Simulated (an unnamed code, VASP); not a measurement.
## FePt in VASP and in the unnamed code

```
Fe Pt
1.0
     2.72918    0.00000    0.00000
    -1.36459    2.36354    0.00000
     0.00000    0.00000    4.37078
Fe Pt
1 1
Direct
  0.33333 0.66667 0.50000
  0.66667 0.33333 0.00000
```

Alike in both runs: functional PBE; k mesh 24 × 24 × 12; occupations gaussian, width 0.1 eV; collinear spin.

The unnamed code relaxed the structure, and its values are those at the end. VASP's run is a single point on that final structure, the one shown.

|  | VASP | unnamed code |
| --- | --- | --- |
| version | VASP 6.6.1 | unnamed code |
| potentials or method | VASP PAW PBE potentials, release 64 (Fe, Pt) | scalar-relativistic, plane waves, PAW |
| plane-wave cutoff (eV) | 600 | 420 |
| valence electrons in the cell | 18 | 34 |

|  | VASP | unnamed code | unnamed code less VASP |
| --- | --- | --- | --- |
| gap on the k mesh at the Fermi level (eV) | none | none | - |
| pressure (GPa) | -0.3 | 0.0 | +0.32 |
| net moment per atom (μB) | 1.58 | 1.58 | +0.001 |
| size of the moment on the site where the two differ most (μB) | 0.27 | 0.31 | +0.039 |

Site moments also hang on the region over which each program counts them. A gap of «none» marks a metal or a gap that the smearing closes. VASP's potentials hold 18 valence electrons a cell and the unnamed code's 34, so a difference there can come from the potentials and not from the codes.

Spin-orbit coupling is off throughout.

Cost of the runs:

|  | VASP | unnamed code |
| --- | --- | --- |
| wall time | not given | 10 min |
| run on | 1 core | 1 thread |
| processor | Intel Xeon 6975P-C (Granite Rapids) | Intel Xeon at 2.5 GHz (Skylake/Cascade Lake) |
| launch command | `mpirun -np 1 vasp_std > vasp.out` | `dft run input.yaml --threads 1 --pin off --max-ram 2560MiB --backend cpu --events-out ev --progress --plain --runs-dir out` |

Each run was timed once on a shared host, so it is rough. The unnamed code's time covers its whole relaxation, of 5 steps. The unnamed code was a development build. These times show the scale of the cost.
